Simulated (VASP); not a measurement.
# TaN (Fm-3m) in VASP: further runs, part 2 of 2

VASP 6.6.1. Earlier steps stand in the parts before.

### 3 Single point, LDA, collinear spin

This run uses another cell than the first one, of 10.35 Å³/atom.

Input file INCAR:

```
SYSTEM = TaN
PREC = Accurate
ENCUT = 600
EDIFF = 1E-6
ISMEAR = 0
SIGMA = 0.1
LREAL = .FALSE.
LASPH = .TRUE.
NELM = 200
ALGO = Normal
ISIF = 2
LWAVE = .FALSE.
LCHARG = .FALSE.
ISPIN = 2
MAGMOM = 1 0
LORBIT = 11
LMAXMIX = 4
NBANDS = 19
GGA_COMPAT = .FALSE.
```

Input file KPOINTS:

```
Automatic mesh
0
G
  8 8 8
  0 0 0
```

Input file POSCAR:

```
TaN
1.0
    0.0000000000      2.1790000000      2.1790000000
    2.1790000000      0.0000000000      2.1790000000
    2.1790000000      2.1790000000      0.0000000000
Ta N
1 1
Direct
    0.5000000000      0.5000000000      0.5000000000
    0.0000000000      0.0000000000      0.0000000000
```

Potentials or basis: VASP PAW LDA potentials, release 64 (Ta_pv, N).

The run is started by

```bash
> cat potpaw_LDA.64/Ta_pv/POTCAR potpaw_LDA.64/N/POTCAR > POTCAR
> mpirun -np 1 vasp_std > vasp.out
```

OUTCAR:

```text
SYSTEM = TaN
   PREC = Accurate
   ENCUT = 600
   EDIFF = 1E-6
   ISMEAR = 0
   LREAL = .FALSE.
   LASPH = .TRUE.
   NELM = 200
   ISIF = 2
   ISPIN = 2
   LORBIT = 11

 ion  position               nearest neighbor table
   1  0.500  0.500  0.500-   2 2.18   2 2.18   2 2.18   2 2.18   2 2.18   2 2.18
   2  0.000  0.000  0.000-   1 2.18   1 2.18   1 2.18   1 2.18   1 2.18   1 2.18

  LATTYP: Found a face centered cubic cell.
 ALAT       =     4.3580000000

  Lattice vectors:

 A1 = (   0.0000000000,   2.1790000000,   2.1790000000)
 A2 = (   2.1790000000,   0.0000000000,   2.1790000000)
 A3 = (   2.1790000000,   2.1790000000,   0.0000000000)

Analysis of symmetry for initial positions (statically):
=====================================================================
 Subroutine PRICEL returns:
 Original cell was already a primitive cell.

 Routine SETGRP: Setting up the symmetry group for a
 face centered cubic supercell.

 Subroutine GETGRP returns: Found 48 space group operations
 (whereof 48 operations were pure point group operations)
 out of a pool of 48 trial point group operations.

The static configuration has the point symmetry O_h .

Analysis of symmetry for dynamics (positions and initial velocities):
=====================================================================
 Subroutine PRICEL returns:
 Original cell was already a primitive cell.

 Routine SETGRP: Setting up the symmetry group for a
 face centered cubic supercell.

 Subroutine GETGRP returns: Found 48 space group operations
 (whereof 48 operations were pure point group operations)
 out of a pool of 48 trial point group operations.

The dynamic configuration has the point symmetry O_h .

Analysis of structural, dynamic, and magnetic symmetry:
=====================================================================
 Subroutine PRICEL returns:
 Original cell was already a primitive cell.

 Routine SETGRP: Setting up the symmetry group for a
 face centered cubic supercell.

 Subroutine GETGRP returns: Found 48 space group operations
[... 150 lines left out ...]
  free energy    TOTEN  =       -24.12638524 eV

  energy without entropy =      -24.12327687  energy(sigma->0) =      -24.12483105

 E-fermi :   9.7639     XC(G=0): -13.8086

 val. band max:        9.7216230519   @ k =   0.0000   0.0000   0.0000
 cond. band min:       9.9377987869   @ k =  -0.3750   0.2500   0.1250
 fundamental gap:      0.2161757350
 Fermi energy:         9.7638598044

 spin component 1

 k-point     1 :       0.0000    0.0000    0.0000
  band No.  band energies     occupation
      1     -25.7864      1.00000
      2     -25.7864      1.00000
      3     -25.7864      1.00000
      4      -9.1142      1.00000
      5       5.8733      1.00000
      6       5.8733      1.00000
[... 517 lines left out ...]
     18      31.8806      0.00000
     19      31.9196      0.00000

 [... further k-points ...]

 spin component 2

 k-point     1 :       0.0000    0.0000    0.0000
  band No.  band energies     occupation
      1     -25.7864      1.00000
      2     -25.7864      1.00000
      3     -25.7864      1.00000
      4      -9.1142      1.00000
      5       5.8733      1.00000
      6       5.8733      1.00000
[... 517 lines left out ...]
     18      31.8806      0.00000
     19      31.9196      0.00000

 [... further k-points ...]

------------------------ aborting loop because EDIFF is reached ----------------------------------------

  FORCE on cell =-STRESS in cart. coord.  units (eV):
  Direction    XX          YY          ZZ          XY          YZ          ZX
  --------------------------------------------------------------------------------------
  -------------------------------------------------------------------------------------
  Total       -0.0422070     -0.0422070     -0.0422070      0.0000000     -0.0000000      0.0000000
  in kB       -3.2680857     -3.2680857     -3.2680857      0.0000000     -0.0000000      0.0000000
  external PRESSURE =      -3.2680857 kB  Pullay stress =       0.0000000 kB

 VOLUME and BASIS-vectors are now :
 -----------------------------------------------------------------------------
  energy-cutoff  :      600.00
  volume of cell :       20.69
      direct lattice vectors                 reciprocal lattice vectors
     0.000000000  2.179000000  2.179000000    -0.229463056  0.229463056  0.229463056
     2.179000000  0.000000000  2.179000000     0.229463056 -0.229463056  0.229463056
     2.179000000  2.179000000  0.000000000     0.229463056  0.229463056 -0.229463056

 POSITION                                       TOTAL-FORCE (eV/Angst)
 -----------------------------------------------------------------------------------
      2.17900      2.17900      2.17900         0.000000      0.000000     -0.000000
      0.00000      0.00000      0.00000        -0.000000      0.000000      0.000000
 -----------------------------------------------------------------------------------
    total drift:                                0.000000      0.000000      0.000000

  FREE ENERGIE OF THE ION-ELECTRON SYSTEM (eV)
  ---------------------------------------------------
  free  energy   TOTEN  =       -24.1263852353 eV

  energy  without entropy=      -24.1232768696  energy(sigma->0) =      -24.12483105

 total charge

# of ion       s       p       d       tot
------------------------------------------
    1        0.280   6.237   2.516   9.033
    2        1.213   2.534   0.000   3.747
--------------------------------------------------
tot          1.493   8.771   2.516  12.780

 magnetization (x)

# of ion       s       p       d       tot
------------------------------------------
    1        0.000  -0.000   0.000   0.000
    2       -0.000  -0.000   0.000  -0.000
--------------------------------------------------
tot          0.000  -0.000   0.000   0.000
```

OSZICAR:

```text
N       E                     dE             d eps       ncg     rms          rms(c)
DAV:   1     0.102807116355E+03    0.10281E+03   -0.88238E+03  2212   0.961E+02
DAV:   2    -0.236624527119E+02   -0.12647E+03   -0.11911E+03  2619   0.283E+02
DAV:   3    -0.270423894815E+02   -0.33799E+01   -0.33370E+01  2530   0.401E+01
DAV:   4    -0.270522133418E+02   -0.98239E-02   -0.98214E-02  2509   0.233E+00
DAV:   5    -0.270522348959E+02   -0.21554E-04   -0.21553E-04  2467   0.113E-01    0.261E+01
DAV:   6    -0.242732066983E+02    0.27790E+01   -0.41469E+00  2455   0.208E+01    0.108E+01
DAV:   7    -0.241702791985E+02    0.10293E+00   -0.35517E-01  2336   0.447E+00    0.751E+00
DAV:   8    -0.241374807448E+02    0.32798E-01   -0.10396E-01  2345   0.247E+00    0.169E+00
DAV:   9    -0.241271910443E+02    0.10290E-01   -0.49315E-03  2354   0.546E-01    0.354E-01
DAV:  10    -0.241265577220E+02    0.63332E-03   -0.12962E-03  2456   0.289E-01    0.243E-01
DAV:  11    -0.241265456016E+02    0.12120E-04   -0.10888E-04  2356   0.109E-01    0.794E-02
DAV:  12    -0.241263897723E+02    0.15583E-03   -0.94668E-06  2393   0.356E-02    0.259E-02
DAV:  13    -0.241263857612E+02    0.40111E-05   -0.16683E-06  2031   0.131E-02    0.122E-02
DAV:  14    -0.241263852353E+02    0.52585E-06   -0.38834E-07  1204   0.541E-03
   1 F= -.24126385E+02 E0= -.24124831E+02  d E =-.310837E-02  mag=    -0.0000
```

Run time: 25 s. Hardware: 1 thread of Intel Xeon 8481C, shared host; peak memory 0.17 GiB.

Results:

```
Free energy                                           : -24.1264 eV
Pressure                                              : -0.3 GPa
Band gap on the k mesh                                : zero (filled and empty bands overlap)
Net moment                                            : 0.00 μB per cell
Valence electrons inside the program's atomic spheres : Ta 9.03; N 3.75
```

Caveat: spin-orbit coupling is left out, which moves the levels of the heavy elements.

The gap in the log of VASP goes by the Fermi energy; the results here count the filled bands.